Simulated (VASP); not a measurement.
# Be3CdSe4 (P4/mmm) in VASP: notebook

Be3CdSe4 is run at these levels: PBE; tasks: single point.

Program: VASP 6.6.1. These are calculated values, not measurements. Logs are shortened: lines on timing, memory, paths and dates and some standing lists are left out, and cuts for length are marked.

## Step 1: The cell of the first run

Symmetry: P4/mmm, No. 123, tetragonal system. Conventional cell: a = 3.858 Å, b = 3.858 Å, c = 9.683 Å, α = 90.00°, β = 90.00°, γ = 90.00°. Within 3.0 Å of Be (site symmetry 4mm) lie 6 Se at 2.27 to 2.73 Å. Within 2.8 Å of Be (site symmetry 4/mmm) lie 6 Se at 2.15 to 2.73 Å. Cd (site symmetry 4/mmm) has 6 Se at 2.69 to 2.73 Å within 3.6 Å. Within 2.8 Å of Se (site symmetry 4mm) lie 5 Be at 2.15 to 2.73 Å and 1 Cd at 2.69 Å. Se (site symmetry 4/mmm) has 2 Be at 2.57 Å and 4 Cd at 2.73 Å within 3.4 Å. Se (site symmetry 4/mmm) has 6 Be at 2.27 to 2.73 Å within 3.0 Å.

## Step 2: Single point, PBE

INCAR reads:

```
PREC = Accurate ; ENCUT = 600
EDIFF = 1E-6 ; ISMEAR = 0
SIGMA = 0.15 ; LREAL = F
LASPH = T ; NELM = 120
ALGO = Normal ; ISIF = 2
LWAVE = F ; LCHARG = F
GGA = PE ; NBANDS = 31
GGA_COMPAT = F
```

KPOINTS reads:

```
regular mesh
0
Gamma
  3 3 1
```

POSCAR reads:

```
Be3CdSe4
1.0
    3.8577012531      0.0000000000      0.0000000000
    0.0000000000      3.8577012531      0.0000000000
    0.0000000000      0.0000000000      9.6828786233
Be Cd Se
3 1 4
Direct
    0.5000000000      0.5000000000      0.7346397437
    0.0000000000      0.0000000000      0.5000000000
    0.5000000000      0.5000000000      0.2653602563
    0.0000000000      0.0000000000      0.0000000000
    0.0000000000      0.0000000000      0.2781630170
    0.5000000000      0.5000000000      0.0000000000
    0.0000000000      0.0000000000      0.7218369830
    0.5000000000      0.5000000000      0.5000000000
```

Potentials or basis: VASP PAW PBE potentials, release 64 (Be, Cd, Se).

On the command line:

```bash
> cat potpaw_PBE.64/Be/POTCAR potpaw_PBE.64/Cd/POTCAR potpaw_PBE.64/Se/POTCAR > POTCAR
> mpirun -np 1 vasp_std > vasp.out
```

OUTCAR:

```text
PREC = Accurate
   ENCUT = 600
   EDIFF = 1E-6
   ISMEAR = 0
   LREAL = F
   LASPH = T
   NELM = 120
   ISIF = 2
   GGA = PE

 ion  position               nearest neighbor table
   1  0.500  0.500  0.735-   8 2.27   6 2.57
   2  0.000  0.000  0.500-   5 2.15   7 2.15
   3  0.500  0.500  0.265-   8 2.27   6 2.57
   4  0.000  0.000  0.000-   5 2.69   7 2.69   6 2.73   6 2.73   6 2.73   6 2.73
   5  0.000  0.000  0.278-   2 2.15   4 2.69
   6  0.500  0.500  0.000-   1 2.57   3 2.57   4 2.73   4 2.73   4 2.73   4 2.73
   7  0.000  0.000  0.722-   2 2.15   4 2.69
   8  0.500  0.500  0.500-   1 2.27   3 2.27

  LATTYP: Found a simple tetragonal cell.
 ALAT       =     3.8577012531
 C/A-ratio  =     2.5100125666

  Lattice vectors:

 A1 = (   3.8577012531,   0.0000000000,   0.0000000000)
 A2 = (   0.0000000000,   3.8577012531,   0.0000000000)
 A3 = (   0.0000000000,   0.0000000000,   9.6828786233)

Analysis of symmetry for initial positions (statically):
=====================================================================
 Subroutine PRICEL returns:
 Original cell was already a primitive cell.

 Routine SETGRP: Setting up the symmetry group for a
 simple tetragonal supercell.

 Subroutine GETGRP returns: Found 16 space group operations
 (whereof 16 operations were pure point group operations)
 out of a pool of 16 trial point group operations.

The static configuration has the point symmetry D_4h.

Analysis of symmetry for dynamics (positions and initial velocities):
=====================================================================
 Subroutine PRICEL returns:
 Original cell was already a primitive cell.

 Routine SETGRP: Setting up the symmetry group for a
 simple tetragonal supercell.

 Subroutine GETGRP returns: Found 16 space group operations
 (whereof 16 operations were pure point group operations)
 out of a pool of 16 trial point group operations.

The dynamic configuration has the point symmetry D_4h.

 Subroutine INISYM returns: Found 16 space group operations
 (whereof 16 operations are pure point group operations),
 and found     1 'primitive' translations

----------------------------------------------------------------------------------------

                                     Primitive cell

  volume of cell :     144.0992

  direct lattice vectors                    reciprocal lattice vectors
[... 83 lines left out ...]
   ISIF   =      2    stress and relaxation
   ISYM   =      2    0-nonsym 1-usesym 2-fastsym
   POTIM  = 0.5000    time-step for ionic-motion
   TEBEG  =    0.0;   TEEND  =   0.0 temperature during run
   PSTRESS=    0.0 pullay stress
   NELECT =      42.0000    total number of electrons
   NUPDOWN=      -1.0000    fix difference up-down
   EMIN   =  10.00;   EMAX   =-10.00  energy-range for DOS
   EFERMI =   0.00;   METHOD = LEGACY
   ISMEAR =     0;   SIGMA  =   0.15  broadening in eV -4-tet -1-fermi 0-gaus
   EFERMI_NEDOS =   21; number of points for ismear=-14 and -15
   IALGO  =     38    algorithm
   IMIX   =      4    mixing-type and parameters
     AMIX     =   0.40;   BMIX     =  1.00
     AMIX_MAG =   1.60;   BMIX_MAG =  1.00
  volume/ion in A,a.u.               =      18.01       121.55
  Fermi-wavevector in a.u.,A,eV,Ry     =   1.085436  2.051176 16.029980  1.178170
  Thomas-Fermi vector in A             =   2.221549
   LORBIT       =      0    0 simple, 1 ext, 2 COOP (PROOUT), +10 PAW based schemes
   GGA     = PE    functional components
   LHFCALC =     F    Hartree Fock is set to
   AEXX    =    0.0000 exact exchange contribution
   IVDW    =     0    specifies the selected vdW correction
   LEPSILON=     F    determine dielectric tensor
   LRPA    =     F    only Hartree local field effects (RPA)
 non-spin polarized calculation
 Gauss-broadening in eV      SIGMA  =   0.15
  energy-cutoff  :      600.00
  volume of cell :      144.10
 maximum number of plane-waves:      4824
 NGX is ok and might be reduce to    32
   NGX = 15   NGY = 15   NGZ = 39

 number of electron      41.9999995 magnetization

 Free energy of the ion-electron system (eV)
  ---------------------------------------------------
  ext. energy  EPLUGINS =         0.00000000
  ---------------------------------------------------
  free energy    TOTEN  =       -27.31124973 eV

  energy without entropy =      -27.29180115  energy(sigma->0) =      -27.30152544

 E-fermi :   4.0541     XC(G=0):  -9.9593

 val. band max:        4.0529652134   @ k =   0.0000   0.0000   0.0000
 cond. band min:       5.0153745289   @ k =   0.3333   0.3333   0.0000
 fundamental gap:      0.9624093156
 Fermi energy:         4.0541184361

 k-point     1 :       0.0000    0.0000    0.0000
  band No.  band energies     occupation
      1     -10.1540      2.00000
      2      -9.4736      2.00000
      3      -9.1365      2.00000
      4      -7.9217      2.00000
      5      -4.6330      2.00000
      6      -4.5066      2.00000
[... 91 lines left out ...]
     30       9.9599      0.00000
     31      10.3991      0.00000

------------------------ aborting loop because EDIFF is reached ----------------------------------------

  FORCE on cell =-STRESS in cart. coord.  units (eV):
  Direction    XX          YY          ZZ          XY          YZ          ZX
  --------------------------------------------------------------------------------------
  -------------------------------------------------------------------------------------
  Total        0.2493398      0.2493398      0.3736966      0.0000000     -0.0000000      0.0000000
  in kB        2.7723022      2.7723022      4.1549717      0.0000000     -0.0000000      0.0000000
  external PRESSURE =       3.2331920 kB  Pullay stress =       0.0000000 kB

 VOLUME and BASIS-vectors are now :
 -----------------------------------------------------------------------------
  energy-cutoff  :      600.00
  volume of cell :      144.10
      direct lattice vectors                 reciprocal lattice vectors
     3.857701253  0.000000000  0.000000000     0.259221732  0.000000000  0.000000000
     0.000000000  3.857701253  0.000000000     0.000000000  0.259221732  0.000000000
     0.000000000  0.000000000  9.682878623     0.000000000  0.000000000  0.103275073

 POSITION                                       TOTAL-FORCE (eV/Angst)
 -----------------------------------------------------------------------------------
      1.92885      1.92885      7.11343         0.000000      0.000000     -0.020785
      0.00000      0.00000      4.84144        -0.000000     -0.000000      0.000000
      1.92885      1.92885      2.56945        -0.000000      0.000000      0.020785
      0.00000      0.00000      0.00000        -0.000000     -0.000000      0.000000
      0.00000      0.00000      2.69342         0.000000     -0.000000     -0.042139
      1.92885      1.92885      0.00000        -0.000000     -0.000000      0.000000
      0.00000      0.00000      6.98946        -0.000000     -0.000000      0.042139
      1.92885      1.92885      4.84144        -0.000000     -0.000000      0.000000
 -----------------------------------------------------------------------------------
    total drift:                                0.000000     -0.000000     -0.000000

  FREE ENERGIE OF THE ION-ELECTRON SYSTEM (eV)
  ---------------------------------------------------
  free  energy   TOTEN  =       -27.3112497263 eV

  energy  without entropy=      -27.2918011503  energy(sigma->0) =      -27.30152544
```

OSZICAR:

```text
N       E                     dE             d eps       ncg     rms          rms(c)
DAV:   1     0.233855744852E+03    0.23386E+03   -0.20382E+04   186   0.135E+03
DAV:   2    -0.818097272174E+01   -0.24204E+03   -0.23011E+03   207   0.264E+02
DAV:   3    -0.278980236070E+02   -0.19717E+02   -0.19434E+02   252   0.784E+01
DAV:   4    -0.281972375739E+02   -0.29921E+00   -0.29594E+00   228   0.877E+00
DAV:   5    -0.282012224182E+02   -0.39848E-02   -0.39839E-02   238   0.113E+00    0.887E+00
DAV:   6    -0.273366200118E+02    0.86460E+00   -0.22276E+00   236   0.129E+01    0.708E+00
DAV:   7    -0.273089317407E+02    0.27688E-01   -0.77609E-01   222   0.421E+00    0.339E+00
DAV:   8    -0.273118437516E+02   -0.29120E-02   -0.87093E-02   229   0.253E+00    0.670E-01
DAV:   9    -0.273109506029E+02    0.89315E-03   -0.74223E-03   221   0.846E-01    0.190E-01
DAV:  10    -0.273112208273E+02   -0.27022E-03   -0.79941E-04   214   0.159E-01    0.692E-02
DAV:  11    -0.273112434650E+02   -0.22638E-04   -0.32213E-04   221   0.156E-01    0.262E-02
DAV:  12    -0.273112487443E+02   -0.52793E-05   -0.29149E-05   237   0.385E-02    0.128E-02
DAV:  13    -0.273112499792E+02   -0.12350E-05   -0.50004E-06   228   0.113E-02    0.578E-03
DAV:  14    -0.273112497263E+02    0.25290E-06   -0.67841E-07   121   0.507E-03
   1 F= -.27311250E+02 E0= -.27301525E+02  d E =-.194486E-01
```

It took 21 s on 1 thread of Intel Xeon Platinum 8375C at 2.90GHz (Ice Lake), shared host; peak memory 0.26 GiB.

Results:

```yaml
Free_energy: -27.3112 eV
Pressure: 0.3 GPa
Largest_force: 0.042 eV/Å
Band_gap_on_the_k_mesh: zero (filled and empty bands touch)
```

Forces in eV/Å, atoms in the order of the input:
```
Be   0.000  0.000 -0.021
Be   0.000  0.000  0.000
Be   0.000  0.000  0.021
Cd   0.000  0.000  0.000
Se   0.000  0.000 -0.042
Se   0.000  0.000  0.000
Se   0.000  0.000  0.042
Se   0.000  0.000  0.000
```

Stress tensor (GPa, compression positive):
```
0.28 0.00 0.00
0.00 0.28 0.00
0.00 0.00 0.42
```

Caveat: the k points lie up to 0.65 Å⁻¹ apart.

## Step 3: Single point, PBE

This run uses another cell than the first one, of 18.13 Å³/atom, 1.007 times its volume.

INCAR reads:

```
ALGO = Normal
EDIFF = 1E-6
ENCUT = 600
GGA = PE
GGA_COMPAT = False
ISIF = 2
ISMEAR = 0
LASPH = True
LCHARG = True
LELF = True
LREAL = False
LVHAR = True
LWAVE = False
NBANDS = 31
NELM = 120
PREC = Accurate
SIGMA = 0.15
```

KPOINTS reads:

```
k-points
0
Gamma
  3 3 2
```

POSCAR reads:

```
Be3CdSe4
1.0
    4.3675884077      0.0000000000      0.0000000000
    0.0000000000      4.3675884077      0.0000000000
    0.0000000000      0.0000000000      7.6049561495
Be Cd Se
3 1 4
Direct
    0.0000000000      0.0000000000      0.5000000000
    0.5000000000      0.5000000000      0.1584618343
    0.5000000000      0.5000000000      0.8415381657
    0.0000000000      0.0000000000      0.0000000000
    0.0000000000      0.5000000000      0.2839877352
    0.5000000000      0.0000000000      0.2839877352
    0.0000000000      0.5000000000      0.7160122648
    0.5000000000      0.0000000000      0.7160122648
```

Potentials or basis: VASP PAW PBE potentials, release 64 (Be, Cd, Se).

On the command line:

```bash
> cat potpaw_PBE.64/Be/POTCAR potpaw_PBE.64/Cd/POTCAR potpaw_PBE.64/Se/POTCAR > POTCAR
> mpirun -np 1 vasp_std > vasp.out
```

Run time: 36 s. Hardware: 1 thread of Intel Xeon Platinum 8375C at 2.90GHz (Ice Lake), shared host; peak memory 0.27 GiB.

The run converged. Its results:

```yaml
Free_energy: -24.7603 eV
Pressure: -0.2 GPa
Largest_force: 0.067 eV/Å
Band_gap_on_the_k_mesh: zero (band 21 reaches 5.02 eV, above the bottom of band 22 at 3.76 eV)
```

Forces on the atoms (eV/Å):
```
Be   0.000  0.000  0.000
Be   0.000  0.000 -0.067
Be   0.000  0.000  0.067
Cd   0.000  0.000  0.000
Se   0.000  0.000  0.065
Se   0.000  0.000  0.065
Se   0.000  0.000 -0.065
Se   0.000  0.000 -0.065
```

Stress tensor (GPa, compression positive):
```
-0.07  0.00  0.00
 0.00 -0.07  0.00
 0.00  0.00 -0.37
```

Levels at points of the mesh, in eV from the Fermi level:
```csv
k point,band 18,band 19,band 20,band 21,band 22,band 23,band 24,band 25
"(0.00, 0.00, 0.00)",-0.83,-0.83,0.00,0.01,0.13,0.13,0.72,1.83
"(0.00, 0.00, 0.50)",-0.64,-0.45,-0.26,-0.10,-0.10,0.11,0.89,2.85
```

Caveat: the k points lie up to 0.48 Å⁻¹ apart.

## Step 4: Single point, PBE

This run uses another cell than the first one, of 18.07 Å³/atom, 1.003 times its volume.

INCAR reads:

```
PREC = Accurate ; ENCUT = 600
EDIFF = 1E-6 ; ISMEAR = 0
SIGMA = 0.15 ; LREAL = F
LASPH = T ; NELM = 120
ALGO = Normal ; ISIF = 2
LWAVE = F ; LCHARG = F
GGA = PE ; NBANDS = 31
GGA_COMPAT = F
```

KPOINTS reads:

```
regular mesh
0
Gamma
  3 3 2
```

POSCAR reads:

```
Be3CdSe4
1.0
    4.3567587662      0.0000000000      0.0000000000
    0.0000000000      4.3567587662      0.0000000000
    0.0000000000      0.0000000000      7.6161495036
Be Cd Se
3 1 4
Direct
    0.5000000000      0.5000000000      0.6582138416
    0.5000000000      0.5000000000      0.3417861584
    0.0000000000      0.0000000000      0.0000000000
    0.0000000000      0.0000000000      0.5000000000
    0.5000000000      0.0000000000      0.2139120807
    0.5000000000      0.0000000000      0.7860879193
    0.0000000000      0.5000000000      0.7860879193
    0.0000000000      0.5000000000      0.2139120807
```

Potentials or basis: VASP PAW PBE potentials, release 64 (Be, Cd, Se).

On the command line:

```bash
> cat potpaw_PBE.64/Be/POTCAR potpaw_PBE.64/Cd/POTCAR potpaw_PBE.64/Se/POTCAR > POTCAR
> mpirun -np 1 vasp_std > vasp.out
```

OUTCAR:

```text
PREC = Accurate
   ENCUT = 600
   EDIFF = 1E-6
   ISMEAR = 0
   LREAL = F
   LASPH = T
   NELM = 120
   ISIF = 2
   GGA = PE

 ion  position               nearest neighbor table
   1  0.500  0.500  0.658-   6 2.39   7 2.39   6 2.39   7 2.39
   2  0.500  0.500  0.342-   5 2.39   8 2.39   5 2.39   8 2.39
   3  0.000  0.000  0.000-
   4  0.000  0.000  0.500-   5 3.08   6 3.08   7 3.08   8 3.08   7 3.08   8 3.08   5 3.08   6 3.08

   5  0.500  0.000  0.214-   2 2.39   2 2.39   4 3.08   4 3.08
   6  0.500  0.000  0.786-   1 2.39   1 2.39   4 3.08   4 3.08
   7  0.000  0.500  0.786-   1 2.39   1 2.39   4 3.08   4 3.08
[... 398 lines left out ...]
  in kB        1.8738901      1.8738901     -3.4441864      0.0000000      0.0000000      0.0000000
  external PRESSURE =       0.1011979 kB  Pullay stress =       0.0000000 kB

 VOLUME and BASIS-vectors are now :
 -----------------------------------------------------------------------------
  energy-cutoff  :      600.00
  volume of cell :      144.56
      direct lattice vectors                 reciprocal lattice vectors
     4.356758766  0.000000000  0.000000000     0.229528430  0.000000000  0.000000000
     0.000000000  4.356758766  0.000000000     0.000000000  0.229528430  0.000000000
     0.000000000  0.000000000  7.616149504     0.000000000  0.000000000  0.131299944

 POSITION                                       TOTAL-FORCE (eV/Angst)
 -----------------------------------------------------------------------------------
      2.17838      2.17838      5.01306        -0.000000     -0.000000     -0.021542
      2.17838      2.17838      2.60309        -0.000000     -0.000000      0.021542
      0.00000      0.00000      0.00000        -0.000000     -0.000000      0.000000
      0.00000      0.00000      3.80807        -0.000000     -0.000000      0.000000
      2.17838      0.00000      1.62919         0.000000     -0.000000      0.015444
      2.17838      0.00000      5.98696        -0.000000      0.000000     -0.015444
      0.00000      2.17838      5.98696        -0.000000      0.000000     -0.015444
      0.00000      2.17838      1.62919         0.000000     -0.000000      0.015444
 -----------------------------------------------------------------------------------
    total drift:                                0.000000     -0.000000      0.000000

  FREE ENERGIE OF THE ION-ELECTRON SYSTEM (eV)
  ---------------------------------------------------
  free  energy   TOTEN  =       -24.7612478854 eV

  energy  without entropy=      -24.7372893991  energy(sigma->0) =      -24.74926864
```

It took 33 s on 1 thread of Intel Xeon Platinum 8375C at 2.90GHz (Ice Lake), shared host; peak memory 0.27 GiB.

What came out:

- Free energy: -24.7612 eV
- Pressure: 0.0 GPa
- Largest force: 0.022 eV/Å
- Band gap on the k mesh: zero (band 21 reaches 5.08 eV, above the bottom of band 22 at 3.72 eV)

Forces on the atoms (eV/Å):
```
Be   0.000  0.000 -0.022
Be   0.000  0.000  0.022
Be   0.000  0.000  0.000
Cd   0.000  0.000  0.000
Se   0.000  0.000  0.015
Se   0.000  0.000 -0.015
Se   0.000  0.000 -0.015
Se   0.000  0.000  0.015
```

Stress tensor (GPa, compression positive):
```
 0.19  0.00  0.00
 0.00  0.19  0.00
 0.00  0.00 -0.34
```

Levels at points of the mesh, in eV from the Fermi level:
```csv
k point,band 18,band 19,band 20,band 21,band 22,band 23,band 24,band 25
"(0.00, 0.00, 0.00)",-0.85,-0.85,0.00,0.00,0.13,0.13,0.70,1.80
"(0.00, 0.00, 0.50)",-0.66,-0.44,-0.28,-0.09,-0.09,0.09,0.83,2.86
```

Caveat: the k points lie up to 0.48 Å⁻¹ apart.

## Step 5: The runs side by side

```tsv
cell	k mesh	gap on the mesh (eV)	pressure (GPa)	largest force (eV/Å)
a = 3.858, b = 3.858, c = 9.683 Å, 8 atoms	3 × 3 × 1	none	0.3	0.04
a = 4.368, b = 4.368, c = 7.605 Å, 8 atoms	3 × 3 × 2	none	-0.2	0.07
a = 4.357, b = 4.357, c = 7.616 Å, 8 atoms	3 × 3 × 2	none	0.0	0.02
```

Alike in all rows: task single point; level PBE; potentials or basis VASP PAW PBE potentials, release 64 (Be, Cd, Se); no spin polarisation; cutoff (eV) 600; smearing gaussian 0.15 eV.

Caveats: all runs use coarse meshes.

Absolute energies hang on the potentials; compare differences alone.
